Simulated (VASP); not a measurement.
# AlCu4 (P2_13) in VASP: a series of runs

AlCu4 is run at these levels: PBEsol; tasks: single point.

Program: VASP 6.6.1. These are calculated values, not measurements. Logs are shortened: lines on timing, memory, paths and dates and some standing lists are left out, and cuts for length are marked.

## Step 1: The cell of the first run

It takes space group P2_13 (No. 198, cubic). The conventional cell has a = 6.286 Å, b = 6.286 Å, c = 6.286 Å, α = 90.00°, β = 90.00°, γ = 90.00°. Within 3.1 Å of Al (site symmetry 3) lie 12 Cu at 2.37 to 2.66 Å. Cu (site symmetry 3) has 3 Al at 2.37 Å and 9 Cu at 2.52 to 2.67 Å within 3.1 Å. Within 3.3 Å of Cu (site symmetry 1) lie 11 Cu at 2.52 to 3.26 Å and 3 Al at 2.54 to 2.66 Å.

## Step 2: Single point, PBEsol (12.42 Å³/atom)

INCAR reads:

```
  ALGO = Fast
  EDIFF = 1E-6
  ENCUT = 520
  GGA = PS
  ISIF = 2
  ISMEAR = 0
  LASPH = True
  LCHARG = True
  LELF = True
  LREAL = Auto
  LVHAR = True
  LWAVE = False
  NBANDS = 110
  NELM = 80
  PREC = Accurate
  SIGMA = 0.1
```

KPOINTS reads:

```
k-points
0
Gamma
  6 6 6
```

POSCAR reads:

```
AlCu4
1.0
    6.2863097177      0.0000000000      0.0000000000
    0.0000000000      6.2863097177      0.0000000000
    0.0000000000      0.0000000000      6.2863097177
Al Cu
4 16
Direct
    0.4398103937      0.9398103937      0.5601896063
    0.9398103937      0.5601896063      0.4398103937
    0.5601896063      0.4398103937      0.9398103937
    0.0601896063      0.0601896063      0.0601896063
    0.8087586184      0.3087586184      0.1912413816
    0.3087586184      0.1912413816      0.8087586184
    0.1912413816      0.8087586184      0.3087586184
    0.6912413816      0.6912413816      0.6912413816
    0.0472190240      0.8753537120      0.7008432667
    0.2991567333      0.5472190240      0.6246462880
    0.3753537120      0.7991567333      0.9527809760
    0.5472190240      0.6246462880      0.2991567333
    0.7991567333      0.9527809760      0.3753537120
    0.8753537120      0.7008432667      0.0472190240
    0.9527809760      0.3753537120      0.7991567333
    0.7008432667      0.0472190240      0.8753537120
    0.6246462880      0.2991567333      0.5472190240
    0.4527809760      0.1246462880      0.2008432667
    0.2008432667      0.4527809760      0.1246462880
    0.1246462880      0.2008432667      0.4527809760
```

Potentials or basis: VASP PAW PBE potentials, release 64 (Al, Cu).

Started as:

```
> cat potpaw_PBE.64/Al/POTCAR potpaw_PBE.64/Cu/POTCAR > POTCAR
> mpirun -np 1 vasp_std > vasp.out
```

OUTCAR:

```text
EDIFF = 1E-6
   ENCUT = 520
   GGA = PS
   ISIF = 2
   ISMEAR = 0
   LASPH = True
   LREAL = Auto
   NELM = 80
   PREC = Accurate

 ion  position               nearest neighbor table
   1  0.440  0.940  0.560-   6 2.37   7 2.37   8 2.37  13 2.54  17 2.54  18 2.54   9 2.65  10 2.65
                            11 2.65  12 2.66  16 2.66  20 2.66
   2  0.940  0.560  0.440-   5 2.37   7 2.37   8 2.37  10 2.54  15 2.54  20 2.54  14 2.65  12 2.65
                            13 2.65  17 2.66  19 2.66   9 2.66
   3  0.560  0.440  0.940-   5 2.37   6 2.37   8 2.37  11 2.54  12 2.54  19 2.54  16 2.65  17 2.65
                            15 2.65  10 2.66  18 2.66  14 2.66
   4  0.060  0.060  0.060-   5 2.37   6 2.37   7 2.37   9 2.54  14 2.54  16 2.54  18 2.65  19 2.65
                            20 2.65  11 2.66  15 2.66  13 2.66
   5  0.809  0.309  0.191-   2 2.37   3 2.37   4 2.37  13 2.52  17 2.52  18 2.52  15 2.66  14 2.66
                            19 2.66  16 2.67  12 2.67  20 2.67
   6  0.309  0.191  0.809-   1 2.37   3 2.37   4 2.37  10 2.52  15 2.52  20 2.52  18 2.66  11 2.66
                            16 2.66   9 2.67  19 2.67  17 2.67
   7  0.191  0.809  0.309-   1 2.37   2 2.37   4 2.37  11 2.52  12 2.52  19 2.52   9 2.66  13 2.66
                            20 2.66  18 2.67  10 2.67  14 2.67
   8  0.691  0.691  0.691-   1 2.37   2 2.37   3 2.37   9 2.52  14 2.52  16 2.52  12 2.66  10 2.66
                            17 2.66  15 2.67  13 2.67  11 2.67
   9  0.047  0.875  0.701-   8 2.52   4 2.54  13 2.62  20 2.62  10 2.64  11 2.64   1 2.65   7 2.66
[... 9 lines left out ...]
  14  0.875  0.701  0.047-   8 2.52   4 2.54  15 2.62  19 2.62  12 2.64  13 2.64   2 2.65   5 2.66
                             3 2.66   7 2.67  16 2.67   9 2.67
  15  0.953  0.375  0.799-   6 2.52   2 2.54  14 2.62  19 2.62  17 2.64  16 2.64   3 2.65   5 2.66
                             4 2.66   8 2.67  10 2.67  20 2.67
  16  0.701  0.047  0.875-   8 2.52   4 2.54  11 2.62  18 2.62  17 2.64  15 2.64   3 2.65   6 2.66
                             1 2.66   5 2.67  14 2.67   9 2.67
  17  0.625  0.299  0.547-   5 2.52   1 2.54  10 2.62  12 2.62  15 2.64  16 2.64   3 2.65   8 2.66
                             2 2.66   6 2.67  13 2.67  18 2.67
  18  0.453  0.125  0.201-   5 2.52   1 2.54  11 2.62  16 2.62  19 2.64  20 2.64   4 2.65   6 2.66
                             3 2.66   7 2.67  13 2.67  17 2.67
  19  0.201  0.453  0.125-   7 2.52   3 2.54  14 2.62  15 2.62  18 2.64  20 2.64   4 2.65   5 2.66
                             2 2.66   6 2.67  11 2.67  12 2.67
  20  0.125  0.201  0.453-   6 2.52   2 2.54   9 2.62  13 2.62  18 2.64  19 2.64   4 2.65   7 2.66
                             1 2.66   5 2.67  10 2.67  15 2.67

  LATTYP: Found a simple cubic cell.
 ALAT       =     6.2863097177

  Lattice vectors:

 A1 = (   6.2863097177,   0.0000000000,   0.0000000000)
 A2 = (   0.0000000000,   6.2863097177,   0.0000000000)
 A3 = (   0.0000000000,   0.0000000000,   6.2863097177)

Analysis of symmetry for initial positions (statically):
=====================================================================
 Subroutine PRICEL returns:
 Original cell was already a primitive cell.

 Routine SETGRP: Setting up the symmetry group for a
 simple cubic supercell.

 Subroutine GETGRP returns: Found 12 space group operations
 (whereof  3 operations were pure point group operations)
 out of a pool of 48 trial point group operations.

The static configuration has the point symmetry C_3 .
 The point group associated with its full space group is T   .

Analysis of symmetry for dynamics (positions and initial velocities):
=====================================================================
 Subroutine PRICEL returns:
 Original cell was already a primitive cell.

 Routine SETGRP: Setting up the symmetry group for a
 simple cubic supercell.

 Subroutine GETGRP returns: Found 12 space group operations
 (whereof  3 operations were pure point group operations)
 out of a pool of 48 trial point group operations.

The dynamic configuration has the point symmetry C_3 .
 The point group associated with its full space group is T   .

 Subroutine INISYM returns: Found 12 space group operations
 (whereof  3 operations are pure point group operations),
 and found     1 'primitive' translations

----------------------------------------------------------------------------------------

                                     Primitive cell

  volume of cell :     248.4204

  direct lattice vectors                    reciprocal lattice vectors
     6.286309718  0.000000000  0.000000000     0.159075840  0.000000000  0.000000000
     0.000000000  6.286309718  0.000000000     0.000000000  0.159075840  0.000000000
     0.000000000  0.000000000  6.286309718     0.000000000  0.000000000  0.159075840

[... 60 lines left out ...]
     0.000000000  0.026512640  0.000000000     0.000000000  0.166666667  0.000000000
     0.000000000  0.000000000  0.026512640     0.000000000  0.000000000  0.166666667

  Length of vectors
     0.026512640  0.026512640  0.026512640

  Shift w.r.t. Gamma in fractional coordinates (k-lattice)
     0.000000000  0.000000000  0.000000000

 Subroutine IBZKPT returns following result:
 ===========================================

 Found     24 irreducible k-points:

 Following reciprocal coordinates:
            Coordinates               Weight
  0.000000  0.000000  0.000000      1.000000
  0.166667  0.000000  0.000000      6.000000
  0.333333  0.000000  0.000000      6.000000
  0.500000  0.000000  0.000000      3.000000
  0.166667  0.166667  0.000000     12.000000
  0.333333  0.166667  0.000000     12.000000
[... 16 lines left out ...]
  0.500000  0.500000  0.333333      6.000000
  0.500000  0.500000  0.500000      1.000000
   k-points           NKPTS =     24   k-points in BZ     NKDIM =     24   number of bands    NBANDS=    110
   number of dos      NEDOS =    301   number of ions     NIONS =     20
   total plane-waves  NPLWV = 110592
   dimension x,y,z NGX =    48 NGY =   48 NGZ =   48
   dimension x,y,z NGXF=    96 NGYF=   96 NGZF=   96
   ions per type =               4  16
   NGX,Y,Z   is equivalent  to a cutoff of  12.69, 12.69, 12.69 a.u.
   NGXF,Y,Z  is equivalent  to a cutoff of  25.39, 25.39, 25.39 a.u.
 SYSTEM =  unknown system
   PREC   = accura    normal or accurate (medium, high low for compatibility)
   ISTART =      0    job   : 0-new  1-cont  2-samecut
   ICHARG =      2    charge: 1-file 2-atom 10-const
   ISPIN  =      1    spin polarized calculation?
   LNONCOLLINEAR =      F non collinear calculations
   LSORBIT =      F    spin-orbit coupling
   LASPH  =      T    aspherical Exc in radial PAW
   ENCUT  =  520.0 eV  38.22 Ry    6.18 a.u.  11.69 11.69 11.69*2*pi/ulx,y,z
   NELM   =     80;   NELMIN=  2; NELMDL= -5     # of ELM steps
   EDIFF  = 0.1E-05   stopping-criterion for ELM
   LREAL  =      T    real-space projection
   EDIFFG = 0.1E-04   stopping-criterion for IOM
   NSW    =      0    number of steps for IOM
   IBRION =     -1    ionic relax: 0-MD 1-quasi-New 2-CG
   NFREE  =      0    steps in history (QN), initial steepest desc. (CG)
   ISIF   =      2    stress and relaxation
   ISYM   =      2    0-nonsym 1-usesym 2-fastsym
   POTIM  = 0.5000    time-step for ionic-motion
   TEBEG  =    0.0;   TEEND  =   0.0 temperature during run
   PSTRESS=    0.0 pullay stress
   NELECT =     188.0000    total number of electrons
   NUPDOWN=      -1.0000    fix difference up-down
   EMIN   =  10.00;   EMAX   =-10.00  energy-range for DOS
   EFERMI =   0.00;   METHOD = LEGACY
   ISMEAR =     0;   SIGMA  =   0.10  broadening in eV -4-tet -1-fermi 0-gaus
   EFERMI_NEDOS =   21; number of points for ismear=-14 and -15
   IALGO  =     68    algorithm
   IMIX   =      4    mixing-type and parameters
     AMIX     =   0.40;   BMIX     =  1.00
     AMIX_MAG =   1.60;   BMIX_MAG =  1.00
  volume/ion in A,a.u.               =      12.42        83.82
  Fermi-wavevector in a.u.,A,eV,Ry     =   1.491872  2.819230 30.282258  2.225683
  Thomas-Fermi vector in A             =   2.604472
   LORBIT       =      0    0 simple, 1 ext, 2 COOP (PROOUT), +10 PAW based schemes
   GGA     = PS    functional components
   LHFCALC =     F    Hartree Fock is set to
   AEXX    =    0.0000 exact exchange contribution
   IVDW    =     0    specifies the selected vdW correction
   LEPSILON=     F    determine dielectric tensor
   LRPA    =     F    only Hartree local field effects (RPA)
 non-spin polarized calculation
 RMM-DIIS sequential band-by-band and
 Gauss-broadening in eV      SIGMA  =   0.10
  energy-cutoff  :      520.00
  volume of cell :      248.42
 maximum number of plane-waves:      6728
   NGX = 23   NGY = 23   NGZ = 23

 number of electron     187.9999941 magnetization

 Free energy of the ion-electron system (eV)
  ---------------------------------------------------
  ext. energy  EPLUGINS =         0.00000000
  ---------------------------------------------------
  free energy    TOTEN  =       -87.60043436 eV

  energy without entropy =      -87.57520505  energy(sigma->0) =      -87.58781970

 E-fermi :   7.6447     XC(G=0): -12.3486

 val. band max:        7.6050766787   @ k =   0.3333   0.1667   0.1667
 cond. band min:       7.6669758870   @ k =   0.3333   0.3333   0.0000
 fundamental gap:      0.0618992083
 Fermi energy:         7.6447258958

 k-point     1 :       0.0000    0.0000    0.0000
  band No.  band energies     occupation
      1      -2.3914      2.00000
      2       0.6375      2.00000
      3       0.6375      2.00000
      4       0.6375      2.00000
      5       1.5487      2.00000
      6       1.5487      2.00000
[... 2605 lines left out ...]
    105      11.4069      0.00000
    106      11.4069      0.00000
 [bands above 106 left out]

------------------------ aborting loop because EDIFF is reached ----------------------------------------

  FORCE on cell =-STRESS in cart. coord.  units (eV):
  Direction    XX          YY          ZZ          XY          YZ          ZX
  --------------------------------------------------------------------------------------
  -------------------------------------------------------------------------------------
  Total       -5.5025374     -5.5025374     -5.5025374      0.0000000     -0.0000000     -0.0000000
  in kB      -35.4883873    -35.4883873    -35.4883873      0.0000000     -0.0000000     -0.0000000
  external PRESSURE =     -35.4883873 kB  Pullay stress =       0.0000000 kB

 VOLUME and BASIS-vectors are now :
 -----------------------------------------------------------------------------
  energy-cutoff  :      520.00
  volume of cell :      248.42
      direct lattice vectors                 reciprocal lattice vectors
     6.286309718  0.000000000  0.000000000     0.159075840  0.000000000  0.000000000
     0.000000000  6.286309718  0.000000000     0.000000000  0.159075840  0.000000000
     0.000000000  0.000000000  6.286309718     0.000000000  0.000000000  0.159075840

 POSITION                                       TOTAL-FORCE (eV/Angst)
 -----------------------------------------------------------------------------------
      2.76478      5.90794      3.52153        -0.003389     -0.003389      0.003389
      5.90794      3.52153      2.76478        -0.003389      0.003389     -0.003389
      3.52153      2.76478      5.90794         0.003389     -0.003389     -0.003389
      0.37837      0.37837      0.37837         0.003389      0.003389      0.003389
      5.08411      1.94095      1.20220        -0.002867     -0.002867      0.002867
      1.94095      1.20220      5.08411        -0.002867      0.002867     -0.002867
[... 12 lines left out ...]
      1.26256      2.84632      0.78357        -0.008948     -0.006634     -0.001179
      0.78357      1.26256      2.84632        -0.001179     -0.008948     -0.006634
 -----------------------------------------------------------------------------------
    total drift:                               -0.000001     -0.000002     -0.000000

  FREE ENERGIE OF THE ION-ELECTRON SYSTEM (eV)
  ---------------------------------------------------
  free  energy   TOTEN  =       -87.6004343565 eV

  energy  without entropy=      -87.5752050526  energy(sigma->0) =      -87.58781970
```

It took 31 min on 1 thread of AMD EPYC (Zen 3), shared host; peak memory 0.55 GiB.

Results:

```
Free energy            : -87.6004 eV
Pressure               : -3.5 GPa
Largest force          : 0.011 eV/Å
Band gap on the k mesh : zero (bands 94 and 95 overlap by 1.00 eV)
```

Forces on the atoms (eV/Å):
```
Al  -0.003 -0.003  0.003
Al  -0.003  0.003 -0.003
Al   0.003 -0.003 -0.003
Al   0.003  0.003  0.003
Cu  -0.003 -0.003  0.003
Cu  -0.003  0.003 -0.003
Cu   0.003 -0.003 -0.003
Cu   0.003  0.003  0.003
Cu   0.007  0.001 -0.009
Cu   0.009  0.007 -0.001
Cu   0.001  0.009 -0.007
Cu   0.007 -0.001  0.009
Cu   0.009 -0.007  0.001
Cu   0.001 -0.009  0.007
Cu  -0.007  0.001  0.009
Cu  -0.009  0.007  0.001
Cu  -0.001  0.009  0.007
Cu  -0.007 -0.001 -0.009
Cu  -0.009 -0.007 -0.001
Cu  -0.001 -0.009 -0.007
```

Caveat: the cell stands under tension; the PAW data sets were made with another functional, which shifts forces and pressure a little.

## Step 3: Single point, PBEsol (12.78 Å³/atom)

This run uses another cell than the first one, of 12.78 Å³/atom.

INCAR reads:

```
SYSTEM = AlCu4
PREC = Accurate
ENCUT = 520
EDIFF = 1E-6
ISMEAR = 0
SIGMA = 0.1
LREAL = Auto
LASPH = .True.
NELM = 100
ALGO = Fast
ISIF = 2
LWAVE = .False.
LCHARG = .False.
GGA = PS
NBANDS = 110
```

KPOINTS reads:

```
regular mesh
0
Gamma
  6 6 6
  0 0 0
```

POSCAR reads:

```
AlCu4
1.0
    6.3467587117      0.0000000000      0.0000000000
    0.0000000000      6.3467587117      0.0000000000
    0.0000000000      0.0000000000      6.3467587117
Al Cu
4 16
Direct
    0.4399674556      0.9399674556      0.5600325444
    0.9399674556      0.5600325444      0.4399674556
    0.5600325444      0.4399674556      0.9399674556
    0.0600325444      0.0600325444      0.0600325444
    0.8083136012      0.3083136012      0.1916863988
    0.3083136012      0.1916863988      0.8083136012
    0.1916863988      0.8083136012      0.3083136012
    0.6916863988      0.6916863988      0.6916863988
    0.0475909994      0.8754870271      0.7002640396
    0.2997359604      0.5475909994      0.6245129729
    0.3754870271      0.7997359604      0.9524090006
    0.5475909994      0.6245129729      0.2997359604
    0.7997359604      0.9524090006      0.3754870271
    0.8754870271      0.7002640396      0.0475909994
    0.9524090006      0.3754870271      0.7997359604
    0.7002640396      0.0475909994      0.8754870271
    0.6245129729      0.2997359604      0.5475909994
    0.4524090006      0.1245129729      0.2002640396
    0.2002640396      0.4524090006      0.1245129729
    0.1245129729      0.2002640396      0.4524090006
```

Potentials or basis: VASP PAW PBE potentials, release 64 (Al, Cu).

Started as:

```
> cat potpaw_PBE.64/Al/POTCAR potpaw_PBE.64/Cu/POTCAR > POTCAR
> mpirun -np 1 vasp_std > vasp.out
```

It took 19 min on 1 thread of Intel Xeon 8481C, shared host; peak memory 0.59 GiB.

It converged, with:

```yaml
Free_energy: -87.3670 eV
Pressure: -6.9 GPa
Largest_force: 0.004 eV/Å
Band_gap_on_the_k_mesh: zero (bands 94 and 95 overlap by 1.02 eV)
```

Forces in eV/Å, atoms in the order of the input:
```
Al   0.000  0.000  0.000
Al   0.000  0.000  0.000
Al   0.000  0.000  0.000
Al   0.000  0.000  0.000
Cu   0.000  0.000  0.000
Cu   0.000  0.000  0.000
Cu   0.000  0.000  0.000
Cu   0.000  0.000  0.000
Cu   0.004  0.000  0.001
Cu  -0.001  0.004  0.000
Cu   0.000 -0.001 -0.004
Cu   0.004  0.000 -0.001
Cu  -0.001 -0.004  0.000
Cu   0.000  0.001  0.004
Cu  -0.004  0.000 -0.001
Cu   0.001  0.004  0.000
Cu   0.000 -0.001  0.004
Cu  -0.004  0.000  0.001
Cu   0.001 -0.004  0.000
Cu   0.000  0.001 -0.004
```

Levels at points of the mesh, in eV from the Fermi level:
| k point | band 90 | band 91 | band 92 | band 93 | band 94 | band 95 | band 96 | band 97 | band 98 | band 99 |
| --- | --- | --- | --- | --- | --- | --- | --- | --- | --- | --- |
| (0.00, 0.00, 0.00) | -0.71 | -0.71 | -0.48 | -0.48 | -0.48 | -0.30 | -0.30 | 0.38 | 0.38 | 0.38 |
| (0.50, 0.00, 0.00) | -1.54 | -0.56 | -0.56 | -0.36 | -0.36 | 0.47 | 0.47 | 1.16 | 1.16 | 1.36 |
| (0.50, 0.50, 0.00) | -1.32 | -1.25 | -1.25 | -0.05 | -0.05 | 1.01 | 1.01 | 1.64 | 1.64 | 1.96 |
| (0.50, 0.50, 0.50) | 0.40 | 0.40 | 0.40 | 0.72 | 0.72 | 0.72 | 0.72 | 2.27 | 2.27 | 2.27 |

Caveat: the cell stands under tension; the PAW data sets were made with another functional, which shifts forces and pressure a little.

The gap in the log of VASP goes by the Fermi energy; the results here count the filled bands.